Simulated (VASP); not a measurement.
# TiSi2 (P6/mmm) in VASP: electric field gradients with PBE

Aim: the electric field gradients of TiSi2 with PBE.

All numbers are computed with VASP 6.6.1; they aren't measurements. Logs are shortened: lines on timing, memory, paths and dates and some standing lists are left out, and cuts for length are marked.

**1. The cell of the first run**

Symmetry: P6/mmm, No. 191, hexagonal system. Conventional cell: a = 4.375 Å, b = 4.375 Å, c = 2.561 Å, α = 90.00°, β = 90.00°, γ = 120.00°. Ti (site symmetry 6/mmm) has 2 Ti at 2.56 Å and 12 Si at 2.83 Å within 3.4 Å. Within 3.3 Å of Si (site symmetry -6m2) lie 5 Si at 2.53 to 2.56 Å and 6 Ti at 2.83 Å.

**2. Electric field gradients, PBE**

INCAR reads:

```
PREC     = Accurate       # precision mode
ENCUT    = 400            # plane-wave cutoff, eV
EDIFF    = 1E-8           # SCF threshold, eV
ISMEAR   = -1             # smearing method
SIGMA    = 0.05           # smearing width, eV
LREAL    = F              # projectors in reciprocal space
LASPH    = T              # aspherical terms in the spheres
NELM     = 120            # most SCF steps
ALGO     = Normal         # electronic algorithm
ISIF     = 2              # what is computed and relaxed
LWAVE    = F              # write WAVECAR
LCHARG   = F              # write CHGCAR
GGA      = PE             # functional
LEFG     = T            
NBANDS   = 17             # bands
GGA_COMPAT= F
```

KPOINTS reads:

```
Automatic mesh
0
Gamma
  7 7 10
```

POSCAR reads:

```
TiSi2
1.0
    4.3746400000      0.0000000000      0.0000000000
   -2.1873200000      3.7885500000      0.0000000000
    0.0000000000      0.0000000000      2.5610100000
Ti Si
1 2
Direct
    0.0000000000      0.0000000000      0.0000000000
    0.3333300000      0.6666700000      0.5000000000
    0.6666700000      0.3333300000      0.5000000000
```

Potentials or basis: VASP PAW PBE potentials, release 64 (Ti_sv, Si).

Started as:

```bash
$ cat potpaw_PBE.64/Ti_sv/POTCAR potpaw_PBE.64/Si/POTCAR > POTCAR
$ mpirun -np 1 vasp_std > vasp.out
```

OUTCAR:

```text
PREC = Accurate
   ENCUT = 400
   EDIFF = 1E-8
   ISMEAR = -1
   LREAL = F
   LASPH = T
   NELM = 120
   ISIF = 2
   GGA = PE

 ion  position               nearest neighbor table
   1  0.000  0.000  0.000-   2 2.83   3 2.83   2 2.83   3 2.83   3 2.83   3 2.83   2 2.83   2 2.83
                             3 2.83   3 2.83   2 2.83   2 2.83
   2  0.333  0.667  0.500-   3 2.53   3 2.53   3 2.53   1 2.83   1 2.83   1 2.83   1 2.83   1 2.83
                             1 2.83
   3  0.667  0.333  0.500-   2 2.53   2 2.53   2 2.53   1 2.83   1 2.83   1 2.83   1 2.83   1 2.83
                             1 2.83

  LATTYP: Found a hexagonal cell.
 ALAT       =     4.3746400000
 C/A-ratio  =     0.5854218861

  Lattice vectors:

 A1 = (   4.3746400000,   0.0000000000,   0.0000000000)
 A2 = (  -2.1873200000,   3.7885500000,   0.0000000000)
 A3 = (   0.0000000000,   0.0000000000,   2.5610100000)

Analysis of symmetry for initial positions (statically):
=====================================================================
 Subroutine PRICEL returns:
 Original cell was already a primitive cell.

 Routine SETGRP: Setting up the symmetry group for a
 hexagonal supercell.

 Subroutine GETGRP returns: Found  8 space group operations
 (whereof  8 operations were pure point group operations)
 out of a pool of 24 trial point group operations.

The static configuration has the point symmetry D_2h.

Analysis of symmetry for dynamics (positions and initial velocities):
=====================================================================
 Subroutine PRICEL returns:
 Original cell was already a primitive cell.

 Routine SETGRP: Setting up the symmetry group for a
 hexagonal supercell.

 Subroutine GETGRP returns: Found  8 space group operations
 (whereof  8 operations were pure point group operations)
 out of a pool of 24 trial point group operations.

The dynamic configuration has the point symmetry D_2h.

 Subroutine INISYM returns: Found  8 space group operations
 (whereof  8 operations are pure point group operations),
 and found     1 'primitive' translations

----------------------------------------------------------------------------------------

                                     Primitive cell

  volume of cell :      42.4450

  direct lattice vectors                    reciprocal lattice vectors
     4.374640000  0.000000000  0.000000000     0.228590238  0.131976614  0.000000000
    -2.187320000  3.788550000  0.000000000     0.000000000  0.263953227  0.000000000
     0.000000000  0.000000000  2.561010000     0.000000000  0.000000000  0.390470947

  length of vectors
     4.374640000  4.374640544  2.561010000     0.263953260  0.263953227  0.390470947

  position of ions in fractional coordinates (direct lattice)
     0.000000000  0.000000000  0.000000000
     0.333330000  0.666670000  0.500000000
     0.666670000  0.333330000  0.500000000

  ion indices of the primitive-cell ions
   primitive index   ion index
                 1           1
                 2           2
                 3           3

----------------------------------------------------------------------------------------

 KPOINTS: Automatic mesh

Automatic generation of k-mesh.
 Grid dimensions read from file:
 generate k-points for:    7    7   10

 Generating k-lattice:

  Cartesian coordinates                     Fractional coordinates (reciprocal lattice)
     0.032655748  0.018853802  0.000000000     0.142857143  0.000000000  0.000000000
     0.000000000  0.037707604  0.000000000     0.000000000  0.142857143  0.000000000
     0.000000000  0.000000000  0.039047095     0.000000000  0.000000000  0.100000000

  Length of vectors
     0.037707609  0.037707604  0.039047095

  Shift w.r.t. Gamma in fractional coordinates (k-lattice)
     0.000000000  0.000000000  0.000000000

 Subroutine IBZKPT returns following result:
 ===========================================

 Found     96 irreducible k-points:

 Following reciprocal coordinates:
            Coordinates               Weight
  0.000000  0.000000  0.000000      1.000000
  0.142857  0.000000  0.000000      4.000000
 -0.142857  0.142857  0.000000      2.000000
  0.285714 -0.000000  0.000000      4.000000
 -0.285714  0.285714  0.000000      2.000000
  0.428571 -0.000000  0.000000      4.000000
[... 16 lines left out ...]
 -0.428571  0.428571  0.100000      4.000000
  0.142857  0.142857  0.100000      4.000000
 [... further k-points ...]
   k-points           NKPTS =     96   k-points in BZ     NKDIM =     96   number of bands    NBANDS=     17
   number of dos      NEDOS =    301   number of ions     NIONS =      3
   total plane-waves  NPLWV =  16200
   dimension x,y,z NGX =    30 NGY =   30 NGZ =   18
   dimension x,y,z NGXF=    60 NGYF=   60 NGZF=   36
   ions per type =               1   2
   NGX,Y,Z   is equivalent  to a cutoff of  11.40, 11.40, 11.68 a.u.
   NGXF,Y,Z  is equivalent  to a cutoff of  22.80, 22.80, 23.37 a.u.
 SYSTEM =  unknown system
   PREC   = accura    normal or accurate (medium, high low for compatibility)
   ISTART =      0    job   : 0-new  1-cont  2-samecut
   ICHARG =      2    charge: 1-file 2-atom 10-const
   ISPIN  =      1    spin polarized calculation?
   LNONCOLLINEAR =      F non collinear calculations
   LSORBIT =      F    spin-orbit coupling
   LASPH  =      T    aspherical Exc in radial PAW
   ENCUT  =  400.0 eV  29.40 Ry    5.42 a.u.   7.13  7.13  4.18*2*pi/ulx,y,z
   NELM   =    120;   NELMIN=  2; NELMDL= -5     # of ELM steps
   EDIFF  = 0.1E-07   stopping-criterion for ELM
   LREAL  =      F    real-space projection
   EDIFFG = 0.1E-06   stopping-criterion for IOM
   NSW    =      0    number of steps for IOM
   IBRION =     -1    ionic relax: 0-MD 1-quasi-New 2-CG
   NFREE  =      0    steps in history (QN), initial steepest desc. (CG)
   ISIF   =      2    stress and relaxation
   ISYM   =      2    0-nonsym 1-usesym 2-fastsym
   POTIM  = 0.5000    time-step for ionic-motion
   TEBEG  =    0.0;   TEEND  =   0.0 temperature during run
   PSTRESS=    0.0 pullay stress
   NELECT =      20.0000    total number of electrons
   NUPDOWN=      -1.0000    fix difference up-down
   EMIN   =  10.00;   EMAX   =-10.00  energy-range for DOS
   EFERMI =   0.00;   METHOD = LEGACY
   ISMEAR =    -1;   SIGMA  =   0.05  broadening in eV -4-tet -1-fermi 0-gaus
   EFERMI_NEDOS =   21; number of points for ismear=-14 and -15
   IALGO  =     38    algorithm
   IMIX   =      4    mixing-type and parameters
     AMIX     =   0.40;   BMIX     =  1.00
     AMIX_MAG =   1.60;   BMIX_MAG =  1.00
  volume/ion in A,a.u.               =      14.15        95.48
  Fermi-wavevector in a.u.,A,eV,Ry     =   1.273921  2.407362 22.080564  1.622876
  Thomas-Fermi vector in A             =   2.406718
   LORBIT       =      0    0 simple, 1 ext, 2 COOP (PROOUT), +10 PAW based schemes
   GGA     = PE    functional components
   LHFCALC =     F    Hartree Fock is set to
   AEXX    =    0.0000 exact exchange contribution
   IVDW    =     0    specifies the selected vdW correction
   LEPSILON=     F    determine dielectric tensor
   LRPA    =     F    only Hartree local field effects (RPA)
 non-spin polarized calculation
  energy-cutoff  :      400.00
  volume of cell :       42.45
 maximum number of plane-waves:       784
 NGX is ok and might be reduce to    30

 number of electron      19.9999999 magnetization

 Free energy of the ion-electron system (eV)
  ---------------------------------------------------
  ext. energy  EPLUGINS =         0.00000000
  ---------------------------------------------------
  free energy    TOTEN  =       -19.41271201 eV

  energy without entropy =      -19.39612118  energy(sigma->0) =      -19.40441659

 E-fermi :  10.5802     XC(G=0): -11.6727

 val. band max:       10.5788845789   @ k =  -0.1429   0.2857   0.2000
 cond. band min:      10.6257084419   @ k =  -0.2857   0.2857   0.1000
 fundamental gap:      0.0468238630
 Fermi energy:        10.5801645395

 k-point     1 :       0.0000    0.0000    0.0000
  band No.  band energies     occupation
      1     -46.1445      2.00000
      2     -22.4672      2.00000
      3     -22.4672      2.00000
      4     -21.8305      2.00000
      5      -2.6107      2.00000
      6       5.3425      2.00000
[... 9 lines left out ...]
     16      16.3341      0.00000
     17      17.6656      0.00000
[... 441 lines left out ...]
 k-point    24 :       0.1429    0.1429    0.1000
  band No.  band energies     occupation
      1     -46.1290      2.00000
      2     -22.4604      2.00000
      3     -22.4558      2.00000
      4     -21.9367      2.00000
      5      -1.7992      2.00000
      6       2.6445      2.00000
[... 9 lines left out ...]
     16      15.7440      0.00000
     17      18.7072      0.00000

 [... further k-points ...]
[... 5 lines left out ...]
  --------------------------------------------------------------------------------------
  -------------------------------------------------------------------------------------
  Total       -0.0533036     -0.0531087     -0.2809644      0.0001688      0.0000000      0.0000000
  in kB       -2.0120587     -2.0047021    -10.6055995      0.0063716      0.0000000      0.0000000
  external PRESSURE =      -4.8741201 kB  Pullay stress =       0.0000000 kB

 VOLUME and BASIS-vectors are now :
 -----------------------------------------------------------------------------
  energy-cutoff  :      400.00
  volume of cell :       42.45
      direct lattice vectors                 reciprocal lattice vectors
     4.374640000  0.000000000  0.000000000     0.228590238  0.131976614  0.000000000
    -2.187320000  3.788550000  0.000000000     0.000000000  0.263953227  0.000000000
     0.000000000  0.000000000  2.561010000     0.000000000  0.000000000  0.390470947

 POSITION                                       TOTAL-FORCE (eV/Angst)
 -----------------------------------------------------------------------------------
      0.00000      0.00000      0.00000         0.000000      0.000000     -0.000000
     -0.00002      2.52571      1.28051         0.000254     -0.000147     -0.000000
      2.18734      1.26284      1.28051        -0.000254      0.000147      0.000000
 -----------------------------------------------------------------------------------
    total drift:                               -0.000000      0.000000     -0.000000

  FREE ENERGIE OF THE ION-ELECTRON SYSTEM (eV)
  ---------------------------------------------------
  free  energy   TOTEN  =       -19.4127120066 eV

  energy  without entropy=      -19.3961211807  energy(sigma->0) =      -19.40441659

 Electric field gradients (V/A^2)
---------------------------------------------------------------------
 ion       V_xx      V_yy      V_zz      V_xy      V_xz      V_yz
---------------------------------------------------------------------
   1       0.954     0.952    -1.906     0.000    -0.000    -0.000
   2      -6.664    -6.664    13.328    -0.000    -0.000     0.000
   3      -6.664    -6.664    13.328    -0.000     0.000     0.000
---------------------------------------------------------------------

 Electric field gradients after diagonalization (V/A^2)
 (convention: |V_zz| > |V_xx| > |V_yy|)
----------------------------------------------------------------------
 ion       V_xx      V_yy      V_zz     asymmetry (V_yy - V_xx)/ V_zz
----------------------------------------------------------------------
   1       0.954     0.952    -1.906       0.001
   2      -6.664    -6.664    13.328       0.000
   3      -6.664    -6.664    13.328       0.000
----------------------------------------------------------------------

           NMR quadrupolar parameters

 Cq : quadrupolar parameter    Cq=e*Q*V_zz/h
 eta: asymmetry parameters     (V_yy - V_xx)/ V_zz
 Q  : nuclear electric quadrupole moment in mb (millibarn)
----------------------------------------------------------------------
 ion       Cq(MHz)       eta       Q (mb)
----------------------------------------------------------------------
   1      -0.005       0.001       1.000
   2       0.032       0.000       1.000
   3       0.032       0.000       1.000
----------------------------------------------------------------------
```

Run time: 31 s. Hardware: 1 thread of Intel Xeon 8481C, shared host; peak memory 0.17 GiB.

What came out:

```
Free energy                             : -19.4127 eV
Pressure                                : -0.5 GPa
Band gap on the k mesh                  : zero (bands 10 and 11 overlap by 2.60 eV)
Largest electric field gradient by atom : Ti -1.9; Si +13.3 V/Å²
```

Levels at points of the mesh, in eV from the Fermi level:
```tsv
k point	band 7	band 8	band 9	band 10	band 11	band 12	band 13	band 14
(0.00, 0.00, 0.00)	-5.24	-5.10	-1.65	-0.98	-0.98	2.86	2.86	3.37
(0.00, 0.00, 0.50)	-2.30	-2.30	-0.86	-0.86	-0.84	-0.29	-0.29	1.36
```

Electric field gradients, principal values (V/Å²):
| atom | least | middle | greatest (by size) |
| --- | --- | --- | --- |
| 1 Ti | 0.952 | 0.954 | -1.906 |
| 2 Si | -6.664 | -6.664 | 13.328 |
| 3 Si | -6.664 | -6.664 | 13.328 |

Caveat: without QUAD_EFG the Cq values of the log hold for a quadrupole moment of 1 mb, not for the nuclei.

The gap in the log of VASP goes by the Fermi energy; the results here count the filled bands.